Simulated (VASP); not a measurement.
Co:

```
CELL_PARAMETERS angstrom
2.39957 0.00000 0.00000
-1.19978 2.07809 0.00000
0.00000 0.00000 3.86569
ATOMIC_POSITIONS crystal
Co 0.33333 0.66667 0.25000
Co 0.66667 0.33333 0.75000
```

Program: VASP 6.6.1. Alike in all runs: task single point; level LDA; potentials or basis VASP PAW LDA potentials, release 64 (Co); no spin polarisation; cell as given; cutoff (eV) 600.

Question: Order these runs on this cell by their pressure, lowest first.
A. k mesh 15 × 15 × 8; smearing gaussian 1 eV
B. k mesh 15 × 15 × 8; smearing methfessel-paxton 1 eV
C. k mesh 15 × 15 × 8; smearing gaussian 0.6 eV
D. k mesh 15 × 15 × 8; smearing methfessel-paxton 0.2 eV
E. k mesh 2 × 2 × 2; smearing fermi-dirac 0.1 eV

Answer: D (-2.1 GPa), B (-0.3 GPa), C (2.1 GPa), A (6.8 GPa), E (16.1 GPa).

Caveats: some runs use coarse meshes; the run has no spin polarisation; so wide a smearing shifts energies and pressures (at least some runs); the cell stands under pressure (at least some runs).

Time and hardware: 5 timed runs behind this (LDA single point; inputs of 2 atoms) took 3.1 to 37 s of wall time each (median 34 s), on one MPI rank of various AMD EPYC and Intel Xeon processors. Launch command: `mpirun -np 1 vasp_std > vasp.out`. The hosts were shared with other jobs, which can slow a run.
